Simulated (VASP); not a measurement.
# Er2O in VASP: further runs

Runs on Er2O. Level: PBE. Tasks: single point.

Everything below comes from runs of VASP 6.6.1. Logs are shortened: lines on timing, memory, paths and dates and some standing lists are left out, and cuts for length are marked.

## (1) The cell of the first run

It takes space group P-3m1 (No. 164, trigonal). The conventional cell has a = 3.472 Å, b = 3.472 Å, c = 5.622 Å, α = 90.00°, β = 90.00°, γ = 120.00°. Within 3.2 Å of Er (site symmetry 3m) lie 3 O at 2.41 Å. O (site symmetry -3m) has 6 Er at 2.41 Å within 3.2 Å.

## (2) Single point, PBE

INCAR reads:

```
SYSTEM = Er2O
PREC = Accurate
ENCUT = 600
EDIFF = 1E-6
ISMEAR = 0
SIGMA = 0.2
LREAL = .FALSE.
LASPH = .TRUE.
NELM = 200
ALGO = Normal
ISIF = 2
LWAVE = .FALSE.
LCHARG = .FALSE.
GGA = PE
NBANDS = 33
GGA_COMPAT = .FALSE.
LMAXMIX = 6
```

KPOINTS reads:

```
Automatic mesh
0
G
  6 6 2
  0 0 0
```

POSCAR reads:

```
Er2O
1.0
    3.4719893889      0.0000000000      0.0000000000
   -1.7359946945      3.0068310125      0.0000000000
    0.0000000000      0.0000000000     11.2443028867
Er O
4 2
Direct
    0.3333333333      0.6666666667      0.1188984209
    0.3333333333      0.6666666667      0.6188984209
    0.6666666667      0.3333333333      0.3811015791
    0.6666666667      0.3333333333      0.8811015791
    0.0000000000      0.0000000000      0.5000000000
    0.0000000000      0.0000000000      0.0000000000
```

Potentials or basis: VASP PAW PBE potentials, release 64 (Er_3, O), 4f in core.

Launch:

```bash
cat potpaw_PBE.64/Er_3/POTCAR potpaw_PBE.64/O/POTCAR > POTCAR
mpirun -np 1 vasp_std > vasp.out
```

OUTCAR:

```text
SYSTEM = Er2O
   PREC = Accurate
   ENCUT = 600
   EDIFF = 1E-6
   ISMEAR = 0
   LREAL = .FALSE.
   LASPH = .TRUE.
   NELM = 200
   ISIF = 2
   GGA = PE

 ion  position               nearest neighbor table
   1  0.333  0.667  0.119-   6 2.41   6 2.41   6 2.41   4 3.34   4 3.34   4 3.34   3 3.57   3 3.57
                             3 3.57
   2  0.333  0.667  0.619-   5 2.41   5 2.41   5 2.41   3 3.34   3 3.34   3 3.34   4 3.57   4 3.57
                             4 3.57
   3  0.667  0.333  0.381-   5 2.41   5 2.41   5 2.41   2 3.34   2 3.34   2 3.34   1 3.57   1 3.57
                             1 3.57
   4  0.667  0.333  0.881-   6 2.41   6 2.41   6 2.41   1 3.34   1 3.34   1 3.34   2 3.57   2 3.57
                             2 3.57
   5  0.000  0.000  0.500-   2 2.41   3 2.41   3 2.41   2 2.41   3 2.41   2 2.41
   6  0.000  0.000  0.000-   1 2.41   4 2.41   4 2.41   1 2.41   4 2.41   1 2.41

  LATTYP: Found a hexagonal cell.
 ALAT       =     3.4719893889
 C/A-ratio  =     3.2385763973

  Lattice vectors:

 A1 = (   3.4719893889,   0.0000000000,   0.0000000000)
 A2 = (  -1.7359946945,   3.0068310125,   0.0000000000)
 A3 = (   0.0000000000,   0.0000000000,  11.2443028867)

Analysis of symmetry for initial positions (statically):
=====================================================================
 Subroutine PRICEL returns following result:

  LATTYP: Found a hexagonal cell.
 ALAT       =     3.4719893889
 C/A-ratio  =     1.6192881987

  Lattice vectors:

 A1 = (   3.4719893889,   0.0000000000,   0.0000000000)
 A2 = (  -1.7359946945,   3.0068310125,   0.0000000000)
 A3 = (   0.0000000000,   0.0000000000,   5.6221514433)

   2 primitive cells build up your supercell.

 Routine SETGRP: Setting up the symmetry group for a
 hexagonal supercell.

 Subroutine GETGRP returns: Found 12 space group operations
 (whereof 12 operations were pure point group operations)
 out of a pool of 24 trial point group operations.

The static configuration has the point symmetry D_3d.

Analysis of symmetry for dynamics (positions and initial velocities):
=====================================================================
 Subroutine PRICEL returns following result:

  LATTYP: Found a hexagonal cell.
 ALAT       =     3.4719893889
 C/A-ratio  =     1.6192881987

  Lattice vectors:

 A1 = (   3.4719893889,   0.0000000000,   0.0000000000)
[... 102 lines left out ...]
   NELM   =    200;   NELMIN=  2; NELMDL= -5     # of ELM steps
   EDIFF  = 0.1E-05   stopping-criterion for ELM
   LREAL  =      F    real-space projection
   EDIFFG = 0.1E-04   stopping-criterion for IOM
   NSW    =      0    number of steps for IOM
   IBRION =     -1    ionic relax: 0-MD 1-quasi-New 2-CG
   NFREE  =      0    steps in history (QN), initial steepest desc. (CG)
   ISIF   =      2    stress and relaxation
   ISYM   =      2    0-nonsym 1-usesym 2-fastsym
   POTIM  = 0.5000    time-step for ionic-motion
   TEBEG  =    0.0;   TEEND  =   0.0 temperature during run
   PSTRESS=    0.0 pullay stress
   NELECT =      48.0000    total number of electrons
   NUPDOWN=      -1.0000    fix difference up-down
   EMIN   =  10.00;   EMAX   =-10.00  energy-range for DOS
   EFERMI =   0.00;   METHOD = LEGACY
   ISMEAR =     0;   SIGMA  =   0.20  broadening in eV -4-tet -1-fermi 0-gaus
   EFERMI_NEDOS =   21; number of points for ismear=-14 and -15
   IALGO  =     38    algorithm
   IMIX   =      4    mixing-type and parameters
     AMIX     =   0.40;   BMIX     =  1.00
     AMIX_MAG =   1.60;   BMIX_MAG =  1.00
  volume/ion in A,a.u.               =      19.56       132.03
  Fermi-wavevector in a.u.,A,eV,Ry     =   1.215109  2.296223 20.088867  1.476490
  Thomas-Fermi vector in A             =   2.350507
   LORBIT       =      0    0 simple, 1 ext, 2 COOP (PROOUT), +10 PAW based schemes
   GGA     = PE    functional components
   LHFCALC =     F    Hartree Fock is set to
   AEXX    =    0.0000 exact exchange contribution
   IVDW    =     0    specifies the selected vdW correction
   LEPSILON=     F    determine dielectric tensor
   LRPA    =     F    only Hartree local field effects (RPA)
 non-spin polarized calculation
 Gauss-broadening in eV      SIGMA  =   0.20
  energy-cutoff  :      600.00
  volume of cell :      117.39
 maximum number of plane-waves:      3936
 NGX is ok and might be reduce to    28
   NGX = 13   NGY = 13   NGZ = 45

 number of electron      47.9999998 magnetization

 Free energy of the ion-electron system (eV)
  ---------------------------------------------------
  ext. energy  EPLUGINS =         0.00000000
  ---------------------------------------------------
  free energy    TOTEN  =       -38.84937038 eV

  energy without entropy =      -38.71497798  energy(sigma->0) =      -38.78217418

 E-fermi :   4.1598     XC(G=0): -10.7000

 val. band max:        4.1162337138   @ k =   0.5000   0.0000   0.0000
 cond. band min:       4.1798651357   @ k =   0.3333   0.3333   0.5000
 fundamental gap:      0.0636314220
 Fermi energy:         4.1597775893

 k-point     1 :       0.0000    0.0000    0.0000
  band No.  band energies     occupation
      1     -21.0860      2.00000
      2     -20.8706      2.00000
      3     -20.3653      2.00000
      4     -20.1808      2.00000
      5     -20.1808      2.00000
      6     -20.1509      2.00000
[... 493 lines left out ...]
     32       7.6152      0.00000
     33       9.0406      0.00000

------------------------ aborting loop because EDIFF is reached ----------------------------------------

  FORCE on cell =-STRESS in cart. coord.  units (eV):
  Direction    XX          YY          ZZ          XY          YZ          ZX
  --------------------------------------------------------------------------------------
  -------------------------------------------------------------------------------------
  Total        0.6317788      0.6317788      0.9513534     -0.0000000      0.0000000      0.0000000
  in kB        8.6229469      8.6229469     12.9847172     -0.0000000      0.0000000      0.0000000
  external PRESSURE =      10.0768704 kB  Pullay stress =       0.0000000 kB

 VOLUME and BASIS-vectors are now :
 -----------------------------------------------------------------------------
  energy-cutoff  :      600.00
  volume of cell :      117.39
      direct lattice vectors                 reciprocal lattice vectors
     3.471989389  0.000000000  0.000000000     0.288019313  0.166288028  0.000000000
    -1.735994694  3.006831013  0.000000000     0.000000000  0.332576056  0.000000000
     0.000000000  0.000000000 11.244302887     0.000000000  0.000000000  0.088933926

 POSITION                                       TOTAL-FORCE (eV/Angst)
 -----------------------------------------------------------------------------------
     -0.00000      2.00455      1.33693         0.000000     -0.000000      0.063982
     -0.00000      2.00455      6.95908        -0.000000     -0.000000      0.063982
      1.73599      1.00228      4.28522         0.000000      0.000000     -0.063982
      1.73599      1.00228      9.90737         0.000000      0.000000     -0.063982
      0.00000      0.00000      5.62215         0.000000     -0.000000      0.000000
      0.00000      0.00000      0.00000         0.000000     -0.000000      0.000000
 -----------------------------------------------------------------------------------
    total drift:                               -0.000000      0.000000      0.000000

  FREE ENERGIE OF THE ION-ELECTRON SYSTEM (eV)
  ---------------------------------------------------
  free  energy   TOTEN  =       -38.8493703786 eV

  energy  without entropy=      -38.7149779781  energy(sigma->0) =      -38.78217418
```

Run time: 45 s. Hardware: 1 thread of Intel Xeon 6975P-C (Granite Rapids), shared host; peak memory 0.27 GiB.

Results:

| Item | Value |
| --- | --- |
| Free energy | -38.8494 eV |
| Pressure | 1.0 GPa |
| Largest force | 0.064 eV/Å |
| Band gap on the k mesh | zero (bands 24 and 25 overlap by 0.64 eV) |

Forces on the atoms (eV/Å):
```
Er   0.000  0.000  0.064
Er   0.000  0.000  0.064
Er   0.000  0.000 -0.064
Er   0.000  0.000 -0.064
O    0.000  0.000  0.000
O    0.000  0.000  0.000
```

Caveat: spin-orbit coupling is left out, which moves the levels of the heavy elements; the 4f electrons are frozen in the core, so they carry no moment and show no levels; the run has no spin polarisation. With open d or f shells a metallic result of PBE can be an artefact of self-interaction; +U or a hybrid may open a gap.

(Part 1 of 2 ends here.)
